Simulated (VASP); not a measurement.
Wanted: the native input for a VASP 6.6.1 run.

| Quantity | Value |
| --- | --- |
| Task | single point |
| Functional | PBE |
| Dispersion | D3(BJ) |
| Potentials or basis | VASP PAW PBE potentials, release 64 (Sr_sv, Cl) |
| Cutoff | 400 eV |
| k mesh | 6 × 6 × 1 |
| Occupations | gaussian, width 0.02 eV |
| Spin | no spin polarisation |
| Dipole correction | yes |
| k mesh for the DOS | 9 × 9 × 1 |
| Occupations for the DOS | tetrahedron |
| Further INCAR settings | ALGO = Normal; EDIFF = 1e-06; NELMDL = -8 |

The system is SrCl2, a slab with vacuum.

```
Sr Cl
1.0
     4.40071    0.00000    0.00000
    -2.20036    3.81113    0.00000
     0.00000    0.00000   32.00000
Sr Cl
1 2
Direct
  0.00000 0.00000 0.50000
  0.33333 0.66667 0.54417
  0.66667 0.33333 0.45583
```

The input as run:

POSCAR

```
SrCl2
1.0
    4.4007106744      0.0000000000      0.0000000000
   -2.2003553372      3.8111272387      0.0000000000
    0.0000000000      0.0000000000     32.0000000000
Sr Cl
1 2
Direct
    0.0000000000      0.0000000000      0.5000000000
    0.3333333333      0.6666666667      0.5441664898
    0.6666666667      0.3333333333      0.4558335102
```

INCAR.step1

```
PREC = Accurate
ENCUT = 400
EDIFF = 1E-6
ISMEAR = 0
SIGMA = 0.02
LREAL = F
LASPH = T
NELM = 120
ALGO = Normal
ISIF = 2
LWAVE = F
LCHARG = T
LDIPOL = T
IDIPOL = 3
DIPOL = 0.5 0.5 0.500
GGA = PE
IVDW = 12
NBANDS = 19
GGA_COMPAT = F
NEDOS = 2001
LORBIT = 11
NELMDL = -8
```

KPOINTS.step1

```
regular mesh
0
Gamma
  6 6 1
```

INCAR.step2

```
PREC = Accurate
ENCUT = 400
EDIFF = 1E-6
ISMEAR = -5
SIGMA = 0.02
LREAL = F
LASPH = T
NELM = 120
ALGO = Normal
ISIF = 2
LWAVE = F
LCHARG = F
LDIPOL = T
IDIPOL = 3
DIPOL = 0.5 0.5 0.500
GGA = PE
IVDW = 12
LORBIT = 10
NEDOS = 1001
ICHARG = 11
GGA_COMPAT = F
NELMDL = -8
```

KPOINTS.step2

```
regular mesh
0
Gamma
  9 9 1
```

Potentials or basis: VASP PAW PBE potentials, release 64 (Sr_sv, Cl).

Run with:

```bash
$ cat potpaw_PBE.64/Sr_sv/POTCAR potpaw_PBE.64/Cl/POTCAR > POTCAR
$ cp INCAR.step1 INCAR
$ cp KPOINTS.step1 KPOINTS
$ mpirun -np 1 vasp_std > vasp.out
$ cp INCAR.step2 INCAR
$ cp KPOINTS.step2 KPOINTS
$ mpirun -np 1 vasp_std > vasp.out
```

Results of the run:

The valence electrons inside the program's atomic spheres are Sr 7.95; Cl 5.16 and the dispersion energy per atom is -0.127 eV.

It took 2.2 min on 1 thread of Intel Xeon 8481C, with other jobs on the host, peak memory 0.44 GiB.
